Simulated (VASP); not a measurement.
## AlAu: electric field gradients with r2SCAN

Crystal: AlAu.

```
Al Au
1.0
     3.22394    0.00000    0.00000
     0.00000    3.22394    0.00000
     0.00000    0.00000    3.22394
Al Au
1 1
Direct
  0.91000 0.91000 0.91000
  0.59000 0.59000 0.59000
```

This cell differs from its parent crystal: shortest bond scaled by 0.64.

```json
{
  "Program": "VASP 6.6.1",
  "Task": "electric field gradients",
  "Functional": "r2SCAN",
  "Potentials or basis": "VASP PAW PBE potentials, release 64 (Al, Au_sv_GW)",
  "Cutoff": "440 eV",
  "k mesh": "9 × 9 × 9",
  "Occupations": "fermi-dirac, width 0.05 eV",
  "Spin": "no spin polarisation",
  "Dipole correction": "no",
  "Second run": "valence_matched",
  "Further INCAR settings": "ALGO = Normal; EDIFF = 1e-08; NBANDS = 18"
}
```

| Property | Result |
| --- | --- |
| Pressure | 59.7 GPa |
| Largest force | 20.035 eV/Å |
| Band gap on the k mesh | zero (band 11 reaches 12.85 eV, above the bottom of band 12 at 7.59 eV) |

Forces in eV/Å, atoms in the order of the input:
```
Al   11.567  11.567  11.567
Au  -11.567 -11.567 -11.567
```

Stress tensor (GPa, compression positive):
```
59.70 58.85 58.85
58.85 59.70 58.85
58.85 58.85 59.70
```

Levels at points of the mesh, in eV from the Fermi level:
| k point | band 9 | band 10 | band 11 | band 12 | band 13 | band 14 |
| --- | --- | --- | --- | --- | --- | --- |
| (0.00, 0.00, 0.00) | -5.96 | -5.96 | 3.67 | 3.67 | 4.84 | 6.57 |

Electric field gradients, principal values (V/Å²):
| atom | least | middle | greatest (by size) |
| --- | --- | --- | --- |
| 1 Al | 32.203 | 32.203 | -64.406 |
| 2 Au | -188.974 | -188.974 | 377.947 |

Run time: 2.2 min on 1 thread of AMD EPYC 9R45 96-Core Processor (Zen 5), with other jobs on the host, peak memory 0.15 GiB.

Caveat: the cell differs from its parent crystal (shortest bond scaled by 0.64); without QUAD_EFG the Cq values of the log hold for a quadrupole moment of 1 mb, not for the nuclei; the PAW data sets were made with another functional, which shifts forces and pressure a little; spin-orbit coupling is left out, which moves the levels of the heavy elements.
